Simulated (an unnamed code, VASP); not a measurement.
## Al3Cu: VASP beside the unnamed code

The input INCAR:

```
  PREC = Accurate
  ENCUT = 600
  EDIFF = 1E-6
  ISMEAR = -1
  SIGMA = 0.05
  LREAL = False
  LASPH = True
  NELM = 120
  ALGO = Normal
  ISIF = 2
  LWAVE = False
  LCHARG = True
  GGA = PS
  LELF = True
  LVHAR = True
  NBANDS = 18
  GGA_COMPAT = False
```

File KPOINTS:

```
regular mesh
0
Gamma
  7 7 7
```

Contents of POSCAR:

```
Al3Cu
1.0
    3.8711154311      0.0000000000      0.0000000000
    0.0000000000      3.8711154311      0.0000000000
    0.0000000000      0.0000000000      3.8711154311
Cu Al
1 3
Direct
    0.0000000000      0.0000000000      0.0000000000
    0.5000000000      0.5000000000      0.0000000000
    0.5000000000      0.0000000000      0.5000000000
    0.0000000000      0.5000000000      0.5000000000
```

Contents of input.yaml:

```yaml
crystal:
  lattice:
    - [3.8711154311, 0.0, 0.0]
    - [0.0, 3.8711154311, 0.0]
    - [0.0, 0.0, 3.8711154311]
  atoms:
    - { symbol: Cu, position: [0.0, 0.0, 0.0] }
    - { symbol: Al, position: [0.5, 0.5, 0.0] }
    - { symbol: Al, position: [0.5, 0.0, 0.5] }
    - { symbol: Al, position: [0.0, 0.5, 0.5] }
kpoints:
  mp_grid: { grid: [7, 7, 7] }
scf:
  occupations: { method: fermi_dirac, width: 0.05 }
hamiltonian:
  xc: pbesol
  pseudopotentials: { kind: all_electron, lapw: { basis_error: 0.001 } }
output:
  forces: true
  stress: true
  eigenvalues: true
```

Change from the starting cell: volume scaled by 0.96.

Alike in both runs: task single point; functional PBEsol; k mesh 7 × 7 × 7; occupations fermi-dirac, width 0.05 eV; no spin polarisation.

```csv
,VASP,unnamed code
version,VASP 6.6.1,unnamed code
potentials or method,"VASP PAW PBE potentials, release 64 (Cu, Al), cutoff 600 eV","all-electron LAPW, scalar-relativistic"
```

|  | VASP | unnamed code | unnamed code less VASP |
| --- | --- | --- | --- |
| gap on the k mesh at the Fermi level (eV) | none | none | - |
| pressure (GPa) | 1.7 | 1.5 | -0.17 |

VASP's potentials were made for PBE, not for PBEsol. A gap of «none» marks a metal or a gap that the smearing closes. The unnamed code ran all-electron here, and VASP with PAW potentials.

Run times:

|  | VASP | unnamed code |
| --- | --- | --- |
| wall time | not given | 5.1 s |
| run on | 1 core | 2 threads |
| processor | Intel Xeon 8259CL | Arm Neoverse V2 |
| launch command | `mpirun -np 1 vasp_std > vasp.out` | `dft run input.yaml --threads 2 --pin off --max-ram 8192MiB --backend cpu --events-out ev --progress --plain --runs-dir out` |

Each time is that of a single run on a shared host, so it is rough. A time includes anything else that the run computed. The unnamed code was a development build. These times show the scale of the cost.
